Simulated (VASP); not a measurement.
Al5P4: single point with PBE+D3(BJ)

Al5P4, a slab with vacuum:

```
Al P
1.0
     7.85261    0.00000    0.00000
    -3.92631    6.80056    0.00000
     0.00000    0.00000   15.50875
Al P
5 4
Direct
  0.16667 0.33333 0.25848
  0.16667 0.83333 0.25848
  0.66667 0.33333 0.25848
  0.66667 0.83333 0.25848
  0.25000 0.66667 0.42419
  0.33333 0.16667 0.25792
  0.33333 0.66667 0.25792
  0.83333 0.16667 0.25792
  0.83333 0.66667 0.25792
```

```yaml
Program: VASP 6.6.1
Task: single point
Functional: PBE
Dispersion: D3(BJ)
Potentials_or_basis: VASP PAW PBE potentials, release 64 (Al, P)
Cutoff: 400 eV
k_mesh: 6 × 6 × 1
Occupations: gaussian, width 0.05 eV
Spin: collinear spin
Starting_moments: "[0.0, 0.0, 0.0, 0.0, 1.0, 0.0, 0.0, 0.0, 0.0] μB"
Dipole_correction: yes
Further_INCAR_settings: ALGO = Normal; EDIFF = 1e-06; NBANDS = 32; NELMDL = -8
```

- Largest force: 0.585 eV/Å
- Band gap on the k mesh: zero (filled and empty bands overlap)
- Net moment: 1.00 μB per cell
- Site moments: Al +0.02, +0.04, +0.01, +0.07 (each value once); P +0.01, -0.00, +0.00 (each value once) μB
- Valence electrons inside the program's atomic spheres: Al 0.79, 0.76 (each value once); P 2.59, 2.61, 2.60 (each value once)
- Dispersion energy per atom: -0.141 eV

Forces in eV/Å, atoms in the order of the input:
```
Al   0.212 -0.345  0.119
Al  -0.268  0.272  0.444
Al  -0.156  0.014 -0.041
Al   0.419  0.097 -0.111
Al  -0.134 -0.053 -0.014
P    0.066  0.164 -0.051
P    0.065 -0.052 -0.383
P   -0.066 -0.007  0.052
P   -0.139 -0.090 -0.015
```

Levels at points of the mesh, in eV from the Fermi level:
Spin up:
| k point | band 16 | band 17 | band 18 | band 19 | band 20 | band 21 |
| --- | --- | --- | --- | --- | --- | --- |
| (0.00, 0.00, 0.00) | -2.04 | -1.99 | -0.42 | -0.15 | 0.49 | 0.50 |
| (0.50, 0.00, 0.00) | -2.24 | -1.99 | -0.08 | 0.66 | 1.07 | 1.10 |
| (0.00, 0.50, 0.00) | -2.26 | -1.96 | -0.01 | 0.51 | 1.07 | 1.24 |
| (0.50, 0.50, 0.00) | -2.15 | -1.97 | 0.07 | 0.41 | 1.03 | 1.30 |
Spin down:
```csv
k point,band 13,band 14,band 15,band 16,band 17,band 18,band 19,band 20,band 21,band 22
"(0.00, 0.00, 0.00)",-2.69,-2.68,-2.05,-1.93,-1.91,0.09,0.23,0.56,0.62,0.66
"(0.50, 0.00, 0.00)",-3.21,-3.05,-2.40,-2.12,-1.85,0.56,0.89,1.20,1.24,1.40
"(0.00, 0.50, 0.00)",-3.18,-3.00,-2.46,-2.14,-1.84,0.54,0.86,1.17,1.30,1.53
"(0.50, 0.50, 0.00)",-3.13,-2.99,-2.55,-2.05,-1.84,0.59,0.80,1.12,1.35,1.79
```

Run time: 59 min on 1 thread of Intel Xeon 8259CL, on a shared host, peak memory 1.2 GiB.
